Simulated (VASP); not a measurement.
**Se: relaxation of cell and atoms with PBE**

The system is Se.

```
CELL_PARAMETERS angstrom
4.36620 0.00000 0.00000
-2.18310 3.78124 0.00000
0.00000 0.00000 4.95360
ATOMIC_POSITIONS crystal
Se 0.77460 0.77460 0.00000
Se 0.00000 0.22540 0.66667
Se 0.22540 0.00000 0.33333
```

```
Program                : VASP 6.6.1
Task                   : relaxation of cell and atoms
Functional             : PBE
Potentials or basis    : VASP PAW PBE potentials, release 64 (Se)
Cutoff                 : 600 eV
k mesh                 : 7 × 7 × 6
Occupations            : fermi-dirac, width 0.05 eV
Spin                   : no spin polarisation
Target pressure        : 30 GPa
Dipole correction      : no
Further INCAR settings : ALGO = Normal; EDIFF = 1e-06; IBRION = 2; EDIFFG = -0.01; NSW = 60; ISIF = 3
```

| Quantity | Value |
| --- | --- |
| Relaxed volume | 17.18 Å³/atom |
| Relaxed cell | a = 3.347 Å, b = 3.347 Å, c = 5.313 Å, α = 90.00°, β = 90.00°, γ = 120.00° |
| Space group after relaxing (to 0.1 Å) | P3_121 (No. 152) |
| Energy change on relaxing (the run minimises the enthalpy) | +590.1 meV/atom |
| Ionic steps | 35 |
| Pressure after relaxing | 29.9 GPa |
| Band gap on the k mesh | zero (bands 9 and 10 overlap by 1.35 eV) |

Step by step:
| step | energy change (eV) | largest force (eV/Å) | pressure (GPa) | volume (Å³) |
| --- | --- | --- | --- | --- |
| 1 | 0.0000 | 0.4336 | 2.91 | 81.78 |
| 2 | 15.2462 | 18.7509 | 210.10 | 38.45 |
| 3 | 1.1849 | 3.4568 | 24.61 | 65.44 |
| 4 | 1.4873 | 3.9568 | 28.91 | 63.56 |
| 5 | 1.6595 | 4.2268 | 31.31 | 62.60 |
| 6 | 2.1208 | 1.5043 | 42.22 | 52.19 |
| 7 | 2.5625 | 1.0453 | 49.11 | 49.78 |
| 8 | 0.6887 | 0.4123 | 9.67 | 60.67 |
| 9 | 1.3678 | 0.0263 | 27.61 | 54.29 |
| 10 | 1.3915 | 0.0081 | 28.09 | 54.16 |
| 11 | 1.4507 | 0.0731 | 28.79 | 53.58 |
| 12 | 1.5525 | 0.0723 | 29.72 | 52.84 |
| 13 | 1.8349 | 0.0779 | 32.02 | 51.21 |
| 14 | 1.7792 | 0.0488 | 31.62 | 51.50 |
| 15 | 1.5376 | 0.0203 | 25.56 | 52.89 |
| 16 | 1.7137 | 0.0387 | 30.07 | 51.84 |
| 17 | 1.7149 | 0.0389 | 30.08 | 51.83 |
| 18 | 1.7162 | 0.0391 | 30.11 | 51.83 |
| 19 | 1.7070 | 0.0253 | 30.04 | 51.87 |
| 20 | 1.6969 | 0.0108 | 29.94 | 51.93 |
| 21 | 1.6975 | 0.0115 | 29.93 | 51.92 |
| 22 | 1.7098 | 0.0110 | 30.15 | 51.86 |
| 23 | 1.7069 | 0.0111 | 30.11 | 51.87 |
| 24 | 1.7074 | 0.0101 | 30.09 | 51.87 |
| 25 | 1.7088 | 0.0073 | 30.07 | 51.86 |
| 26 | 1.7118 | 0.0023 | 30.01 | 51.85 |
| 27 | 1.7179 | 0.0050 | 29.90 | 51.81 |
| 28 | 1.7304 | 0.0134 | 29.72 | 51.75 |
| 29 | 1.7239 | 0.0097 | 29.80 | 51.78 |
| 30 | 1.7289 | 0.0094 | 29.86 | 51.75 |
| 31 | 1.7439 | 0.0084 | 30.03 | 51.67 |
| 32 | 1.7499 | 0.0078 | 30.10 | 51.64 |
| 33 | 1.7519 | 0.0071 | 30.08 | 51.63 |
| 34 | 1.7580 | 0.0047 | 30.03 | 51.60 |
| 35 | 1.7703 | 0.0007 | 29.94 | 51.53 |

Final structure:
```xyz
3
Lattice="3.3467 0.0000 0.0000 -1.6733 2.8983 0.0000 0.0000 0.0000 5.3128" Properties=species:S:1:pos:R:3 pbc="T T T"
Se    1.1416    1.9772    0.0000
Se   -0.5318    0.9211    3.5419
Se    1.0635    0.0000    1.7709
```

Levels at points of the mesh, in eV from the Fermi level:
```tsv
k point	band 6	band 7	band 8	band 9	band 10	band 11	band 12	band 13
(0.00, 0.00, 0.00)	-2.24	-1.97	-1.97	-1.70	1.85	1.85	3.50	5.59
(0.00, 0.00, 0.50)	-2.62	-0.52	-0.20	-0.20	0.14	1.49	1.49	3.95
```

Run time: 6.5 min on 1 thread of AMD EPYC 9R45 96-Core Processor (Zen 5) (shared host), peak memory 0.22 GiB.

Caveat: the cell is relaxed towards a set pressure, so the run minimises the enthalpy, not the energy; the volume moved by over 15 % at a fixed basis, so the end points are rough.
